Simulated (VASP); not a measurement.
# MgS (F-43m) in VASP: further runs

MgS is run at these levels: PBEsol; tasks: single point.

Program: VASP 6.6.1. These are calculated values, not measurements. Logs are shortened: lines on timing, memory, paths and dates and some standing lists are left out, and cuts for length are marked.

### 1 The cell of the first run

The structure is cubic, space group F-43m (No. 216). The conventional cell has a = 5.652 Å, b = 5.652 Å, c = 5.652 Å, α = 90.00°, β = 90.00°, γ = 90.00°. Mg (site symmetry -43m) has 4 S at 2.45 Å within 3.2 Å. Within 3.2 Å of S (site symmetry -43m) lie 4 Mg at 2.45 Å.

### 2 Single point, PBEsol

File INCAR:

```
SYSTEM = MgS
PREC     = Accurate       ! precision mode
ENCUT    = 600            ! plane-wave cutoff, eV
EDIFF    = 1E-6           ! SCF threshold, eV
ISMEAR   = 0              ! smearing method
SIGMA    = 0.1            ! smearing width, eV
LREAL    = .False.        ! projectors in reciprocal space
LASPH    = .True.         ! aspherical terms in the spheres
NELM     = 120            ! most SCF steps
ALGO     = Normal         ! electronic algorithm
ISIF     = 2              ! what is computed and relaxed
LWAVE    = .False.        ! write WAVECAR
LCHARG   = .False.        ! write CHGCAR
GGA      = PS             ! functional
NBANDS   = 16             ! bands
GGA_COMPAT= .False.
```

File KPOINTS:

```
regular mesh
0
Gamma
  4 4 4
  0 0 0
```

File POSCAR:

```
MgS
1.0
    3.9962471138      0.0000000000      0.0000000000
    0.0000000000      5.6515469315      0.0000000000
    0.0000000000      0.0000000000      3.9962471779
Mg S
2 2
Direct
    0.0000000000      0.0000000000      0.0000000000
    0.5000000000      0.5000000000      0.4999970000
    0.5000000000      0.2500000000      0.0000000000
    0.0000000000      0.7500000000      0.4999970000
```

Potentials or basis: VASP PAW PBE potentials, release 64 (Mg, S).

Command:

```bash
cat potpaw_PBE.64/Mg/POTCAR potpaw_PBE.64/S/POTCAR > POTCAR
mpirun -np 1 vasp_std > vasp.out
```

OUTCAR:

```text
SYSTEM = MgS
   PREC = Accurate
   ENCUT = 600
   EDIFF = 1E-6
   ISMEAR = 0
   LREAL = .False.
   LASPH = .True.
   NELM = 120
   ISIF = 2
   GGA = PS

 ion  position               nearest neighbor table
   1  0.000  0.000  0.000-   4 2.45   3 2.45   3 2.45   4 2.45
   2  0.500  0.500  0.500-   3 2.45   4 2.45   4 2.45   3 2.45
   3  0.500  0.250  0.000-   2 2.45   1 2.45   1 2.45   2 2.45
   4  0.000  0.750  0.500-   1 2.45   2 2.45   2 2.45   1 2.45

  LATTYP: Found a simple tetragonal cell.
 ALAT       =     3.9962471138
 C/A-ratio  =     1.4142135785

  Lattice vectors:

 A1 = (  -3.9962471138,   0.0000000000,   0.0000000000)
 A2 = (   0.0000000000,   0.0000000000,   3.9962471779)
 A3 = (   0.0000000000,   5.6515469315,   0.0000000000)

Analysis of symmetry for initial positions (statically):
=====================================================================
 Subroutine PRICEL returns following result:

  LATTYP: Found a face centered cubic cell.
 ALAT       =     5.6515553992

  Lattice vectors:

 A1 = (  -1.9981235569,   2.8257734658,   1.9981355777)
 A2 = (   0.0000000000,   0.0000000000,   3.9962471779)
 A3 = (   1.9981235569,   2.8257734657,   1.9981116002)

   2 primitive cells build up your supercell.

 Routine SETGRP: Setting up the symmetry group for a
 simple tetragonal supercell.

 Subroutine GETGRP returns: Found  8 space group operations
 (whereof  8 operations were pure point group operations)
 out of a pool of 16 trial point group operations.

The static configuration has the point symmetry D_2d.

Analysis of symmetry for dynamics (positions and initial velocities):
=====================================================================
 Subroutine PRICEL returns following result:

  LATTYP: Found a face centered cubic cell.
 ALAT       =     5.6515553992

  Lattice vectors:

 A1 = (  -1.9981235569,   2.8257734658,   1.9981355777)
 A2 = (   0.0000000000,   0.0000000000,   3.9962471779)
 A3 = (   1.9981235569,   2.8257734657,   1.9981116002)

   2 primitive cells build up your supercell.

 Routine SETGRP: Setting up the symmetry group for a
 simple tetragonal supercell.

 Subroutine GETGRP returns: Found  8 space group operations
 (whereof  8 operations were pure point group operations)
 out of a pool of 16 trial point group operations.

The dynamic configuration has the point symmetry D_2d.

 Subroutine INISYM returns: Found  8 space group operations
 (whereof  8 operations are pure point group operations),
 and found     2 'primitive' translations

----------------------------------------------------------------------------------------

                                     Primitive cell

  volume of cell :      45.1276

  direct lattice vectors                    reciprocal lattice vectors
    -1.998123557  2.825773466  1.998135578    -0.250234776  0.176942705  0.000000000
     0.000000000  0.000000000  3.996247178     0.000001501 -0.176942705  0.250234772
     1.998123557  2.825773466  1.998111600     0.250234776  0.176942705  0.000000000

  length of vectors
     3.996253147  3.996247178  3.996241158     0.306473757  0.306473754  0.306473757

  position of ions in fractional coordinates (direct lattice)
     0.000000000  0.000000000  0.000000000
     0.750000000  0.749997000  0.750000000

  ion indices of the primitive-cell ions
   primitive index   ion index
                 1           1
                 2           4

----------------------------------------------------------------------------------------

 KPOINTS: regular mesh

Automatic generation of k-mesh.
 Grid dimensions read from file:
 generate k-points for:    4    4    4

 Generating k-lattice:

  Cartesian coordinates                     Fractional coordinates (reciprocal lattice)
     0.062558694  0.000000000  0.000000000     0.250000000  0.000000000  0.000000000
     0.000000000  0.044235676  0.000000000     0.000000000  0.250000000  0.000000000
     0.000000000  0.000000000  0.062558693     0.000000000  0.000000000  0.250000000

  Length of vectors
     0.062558694  0.044235676  0.062558693

  Shift w.r.t. Gamma in fractional coordinates (k-lattice)
     0.000000000  0.000000000  0.000000000

 Subroutine IBZKPT returns following result:
 ===========================================

 Found     18 irreducible k-points:

 Following reciprocal coordinates:
            Coordinates               Weight
  0.000000  0.000000  0.000000      1.000000
  0.250000  0.000000  0.000000      4.000000
  0.500000  0.000000  0.000000      2.000000
  0.000000  0.250000  0.000000      2.000000
  0.250000  0.250000  0.000000      8.000000
  0.500000  0.250000  0.000000      4.000000
[... 10 lines left out ...]
  0.500000  0.250000  0.500000      2.000000
  0.500000  0.500000  0.500000      1.000000
   k-points           NKPTS =     18   k-points in BZ     NKDIM =     18   number of bands    NBANDS=     16
   number of dos      NEDOS =    301   number of ions     NIONS =      4
   total plane-waves  NPLWV =  49152
   dimension x,y,z NGX =    32 NGY =   48 NGZ =   32
   dimension x,y,z NGXF=    64 NGYF=   96 NGZF=   64
   ions per type =               2   2
   NGX,Y,Z   is equivalent  to a cutoff of  13.31, 14.12, 13.31 a.u.
   NGXF,Y,Z  is equivalent  to a cutoff of  26.62, 28.24, 26.62 a.u.
 SYSTEM =  MgS
   PREC   = accura    normal or accurate (medium, high low for compatibility)
   ISTART =      0    job   : 0-new  1-cont  2-samecut
   ICHARG =      2    charge: 1-file 2-atom 10-const
   ISPIN  =      1    spin polarized calculation?
   LNONCOLLINEAR =      F non collinear calculations
   LSORBIT =      F    spin-orbit coupling
   LASPH  =      T    aspherical Exc in radial PAW
   ENCUT  =  600.0 eV  44.10 Ry    6.64 a.u.   7.98 11.29  7.98*2*pi/ulx,y,z
   NELM   =    120;   NELMIN=  2; NELMDL= -5     # of ELM steps
   EDIFF  = 0.1E-05   stopping-criterion for ELM
   LREAL  =      F    real-space projection
   EDIFFG = 0.1E-04   stopping-criterion for IOM
   NSW    =      0    number of steps for IOM
   IBRION =     -1    ionic relax: 0-MD 1-quasi-New 2-CG
   NFREE  =      0    steps in history (QN), initial steepest desc. (CG)
   ISIF   =      2    stress and relaxation
   ISYM   =      2    0-nonsym 1-usesym 2-fastsym
   POTIM  = 0.5000    time-step for ionic-motion
   TEBEG  =    0.0;   TEEND  =   0.0 temperature during run
   PSTRESS=    0.0 pullay stress
   NELECT =      16.0000    total number of electrons
   NUPDOWN=      -1.0000    fix difference up-down
   EMIN   =  10.00;   EMAX   =-10.00  energy-range for DOS
   EFERMI =   0.00;   METHOD = LEGACY
   ISMEAR =     0;   SIGMA  =   0.10  broadening in eV -4-tet -1-fermi 0-gaus
   EFERMI_NEDOS =   21; number of points for ismear=-14 and -15
   IALGO  =     38    algorithm
   IMIX   =      4    mixing-type and parameters
     AMIX     =   0.40;   BMIX     =  1.00
     AMIX_MAG =   1.60;   BMIX_MAG =  1.00
  volume/ion in A,a.u.               =      22.56       152.27
  Fermi-wavevector in a.u.,A,eV,Ry     =   0.919653  1.737893 11.507294  0.845762
  Thomas-Fermi vector in A             =   2.044871
   LORBIT       =      0    0 simple, 1 ext, 2 COOP (PROOUT), +10 PAW based schemes
   GGA     = PS    functional components
   LHFCALC =     F    Hartree Fock is set to
   AEXX    =    0.0000 exact exchange contribution
   IVDW    =     0    specifies the selected vdW correction
   LEPSILON=     F    determine dielectric tensor
   LRPA    =     F    only Hartree local field effects (RPA)
 non-spin polarized calculation
 Gauss-broadening in eV      SIGMA  =   0.10
  energy-cutoff  :      600.00
  volume of cell :       90.26
 maximum number of plane-waves:      3080
 NGX is ok and might be reduce to    32

 number of electron      16.0000001 magnetization

 Free energy of the ion-electron system (eV)
  ---------------------------------------------------
  ext. energy  EPLUGINS =         0.00000000
  ---------------------------------------------------
  free energy    TOTEN  =       -17.82543023 eV

  energy without entropy =      -17.82543023  energy(sigma->0) =      -17.82543023

 E-fermi :   1.4989     XC(G=0):  -8.5963

 val. band max:        1.0397527391   @ k =   0.0000   0.0000   0.0000
 cond. band min:       4.3604814871   @ k =   0.0000   0.0000   0.0000
 fundamental gap:      3.3207287480
 Fermi energy:         1.4989378757

 k-point     1 :       0.0000    0.0000    0.0000
  band No.  band energies     occupation
      1     -10.2475      2.00000
      2      -9.3188      2.00000
      3      -1.8296      2.00000
      4      -0.0163      2.00000
      5      -0.0163      2.00000
      6       1.0391      2.00000
[... 8 lines left out ...]
     15      11.8321      0.00000
     16      11.8323      0.00000

 k-point     2 :       0.2500    0.0000    0.0000
  band No.  band energies     occupation
      1     -10.0201      2.00000
      2      -9.3322      2.00000
      3      -1.4909      2.00000
      4      -0.8916      2.00000
      5      -0.2961      2.00000
      6       0.2087      2.00000
[... 8 lines left out ...]
     15      10.4297      0.00000
     16      10.5568      0.00000

 k-point     3 :       0.5000    0.0000    0.0000
  band No.  band energies     occupation
      1      -9.5645      2.00000
      2      -9.5645      2.00000
      3      -1.4410      2.00000
      4      -1.4410      2.00000
      5      -0.3930      2.00000
      6      -0.3930      2.00000
[... 8 lines left out ...]
     15       9.6794      0.00000
     16       9.6794      0.00000
[... 248 lines left out ...]
 k-point    17 :       0.5000    0.2500    0.5000
  band No.  band energies     occupation
      1      -9.3142      2.00000
      2      -9.3142      2.00000
      3      -1.6456      2.00000
      4      -1.6456      2.00000
      5      -0.3546      2.00000
      6      -0.3546      2.00000
[... 8 lines left out ...]
     15      11.1370      0.00000
     16      11.1370      0.00000

 k-point    18 :       0.5000    0.5000    0.5000
  band No.  band energies     occupation
      1      -9.3096      2.00000
      2      -9.3096      2.00000
      3      -1.2933      2.00000
      4      -1.2933      2.00000
      5      -0.8474      2.00000
      6      -0.8474      2.00000
[... 8 lines left out ...]
     15       9.4783      0.00000
     16       9.4783      0.00000

------------------------ aborting loop because EDIFF is reached ----------------------------------------

  FORCE on cell =-STRESS in cart. coord.  units (eV):
  Direction    XX          YY          ZZ          XY          YZ          ZX
  --------------------------------------------------------------------------------------
  -------------------------------------------------------------------------------------
  Total        0.0120170     -0.0709528      0.0120170      0.0000000     -0.0000000      0.0000000
  in kB        0.2133214     -1.2595286      0.2133214      0.0000000     -0.0000000      0.0000000
  external PRESSURE =      -0.2776286 kB  Pullay stress =       0.0000000 kB

 VOLUME and BASIS-vectors are now :
 -----------------------------------------------------------------------------
  energy-cutoff  :      600.00
  volume of cell :       90.26
      direct lattice vectors                 reciprocal lattice vectors
     3.996247114  0.000000000  0.000000000     0.250234776  0.000000000  0.000000000
     0.000000000  5.651546932  0.000000000     0.000000000  0.176942705  0.000000000
     0.000000000  0.000000000  3.996247178     0.000000000  0.000000000  0.250234772

 POSITION                                       TOTAL-FORCE (eV/Angst)
 -----------------------------------------------------------------------------------
      0.00000      0.00000      0.00000        -0.000000      0.000000     -0.000000
      1.99812      2.82577      1.99811        -0.000000      0.000000     -0.000000
      1.99812      1.41289      0.00000         0.000000     -0.000000      0.000000
      0.00000      4.23866      1.99811        -0.000000     -0.000000     -0.000000
 -----------------------------------------------------------------------------------
    total drift:                                0.000000      0.000001      0.006770

  FREE ENERGIE OF THE ION-ELECTRON SYSTEM (eV)
  ---------------------------------------------------
  free  energy   TOTEN  =       -17.8254302339 eV

  energy  without entropy=      -17.8254302339  energy(sigma->0) =      -17.82543023
```

Wall time 51 s (1 thread of Intel Xeon 8481C, shared host); peak memory 0.22 GiB.

Results:

| Item | Value |
| --- | --- |
| Free energy | -17.8254 eV |
| Pressure | 0.0 GPa |
| Band gap on the k mesh | 3.32 eV |

Caveat: the PAW data sets were made with another functional, which shifts forces and pressure a little. A k mesh can miss the band edges.

### 3 Single point, PBEsol

File INCAR:

```
  ALGO = Normal
  EDIFF = 1E-6
  ENCUT = 600
  GGA = PS
  GGA_COMPAT = False
  ISIF = 2
  ISMEAR = 0
  LASPH = True
  LCHARG = False
  LREAL = False
  LWAVE = False
  NBANDS = 16
  NELM = 120
  PREC = Accurate
  SIGMA = 0.02
```

File KPOINTS:

```
k-points
0
Gamma
  6 4 6
```

POSCAR is that of step 2.

Potentials or basis: VASP PAW PBE potentials, release 64 (Mg, S).

Command:

```bash
cat potpaw_PBE.64/Mg/POTCAR potpaw_PBE.64/S/POTCAR > POTCAR
mpirun -np 1 vasp_std > vasp.out
```

Run time: 33 s. Hardware: 1 thread of Intel Xeon (Emerald Rapids), shared host; peak memory 0.23 GiB.

Results (log left out):

* Free energy: -17.8358 eV
* Pressure: -0.1 GPa
* Band gap on the k mesh: 3.32 eV

Levels at points of the mesh, in eV from the valence-band top:
```csv
k point,band 5,band 6,band 7,band 8,band 9,band 10,band 11,band 12
"(0.00, 0.00, 0.00)",-1.06,0.00,0.00,0.00,3.32,3.71,5.55,7.89
"(0.50, 0.00, 0.00)",-1.43,-1.43,-0.35,-0.35,6.28,6.28,6.71,6.71
"(0.00, 0.50, 0.00)",-0.58,-0.58,-0.58,-0.58,5.03,5.03,6.45,6.45
"(0.50, 0.50, 0.00)",-0.33,-0.33,-0.33,-0.33,5.01,5.01,7.55,7.55
"(0.50, 0.00, 0.50)",-1.06,-1.06,-1.06,-1.06,3.71,3.71,5.55,5.55
"(0.50, 0.50, 0.50)",-1.89,-1.89,-1.37,-1.37,5.39,5.39,7.92,7.92
```

Caveat: the PAW data sets were made with another functional, which shifts forces and pressure a little. A k mesh can miss the band edges.
